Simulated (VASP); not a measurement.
## Cl: single point with PBE

System: Cl.

```
CELL_PARAMETERS angstrom
8.43433 0.00000 0.00000
0.00000 8.43433 0.00000
0.00000 0.00000 8.43433
ATOMIC_POSITIONS crystal
Cl 0.48406 0.89495 0.81620
Cl 0.43996 0.84570 0.58339
Cl 0.07916 0.36111 0.04029
Cl 0.01209 0.15254 0.12981
Cl 0.55994 0.06971 0.23447
Cl 0.51852 0.83180 0.19788
Cl 0.51933 0.47592 0.18273
Cl 0.49558 0.45162 0.42922
Cl 0.92648 0.52567 0.45675
Cl 0.07363 0.69996 0.38933
Cl 0.01877 0.79521 0.80523
Cl 0.15996 0.60708 0.81503
Cl 0.49223 0.25560 0.82665
Cl 0.52687 0.48970 0.80675
Cl 0.90816 0.10533 0.77903
Cl 0.82458 0.13570 0.55374
```

```yaml
Program: VASP 6.6.1
Task: single point
Functional: PBE
Potentials_or_basis: VASP PAW PBE potentials, release 64 (Cl)
Cutoff: 520 eV
k_mesh: 1 × 1 × 1
Occupations: fermi-dirac, width 0.02 eV
Spin: no spin polarisation
Dipole_correction: no
Further_INCAR_settings: LREAL = Auto; ALGO = Normal; EDIFF = 1e-06; NBANDS = 70
```

- Pressure: -0.3 GPa
- Largest force: 0.765 eV/Å

Forces on the atoms (eV/Å):
```
Cl   0.029 -0.298 -0.162
Cl   0.212  0.270  0.126
Cl   0.087  0.380 -0.116
Cl  -0.173 -0.409  0.131
Cl  -0.186 -0.170 -0.246
Cl   0.031  0.340  0.168
Cl  -0.051 -0.118  0.661
Cl   0.166  0.254 -0.566
Cl   0.122  0.134 -0.103
Cl  -0.141 -0.148 -0.037
Cl  -0.179  0.350  0.048
Cl   0.204 -0.450  0.120
Cl  -0.076 -0.753 -0.110
Cl   0.042  0.484  0.139
Cl  -0.335  0.247 -0.431
Cl   0.249 -0.112  0.377
```

Stress tensor (GPa, compression positive):
```
 0.47 -0.17 -0.04
-0.17  0.10 -0.05
-0.04 -0.05 -1.34
```

Levels at points of the mesh, in eV from the Fermi level:
| k point | band 53 | band 54 | band 55 | band 56 | band 57 | band 58 | band 59 | band 60 |
| --- | --- | --- | --- | --- | --- | --- | --- | --- |
| (0.00, 0.00, 0.00) | -0.71 | -0.62 | -0.60 | -0.48 | 1.66 | 1.85 | 1.88 | 2.06 |

It took 2.1 min on 1 thread of Intel Xeon 8259CL, on a shared host, peak memory 0.52 GiB.

Caveat: the k points lie up to 0.74 Å⁻¹ apart.
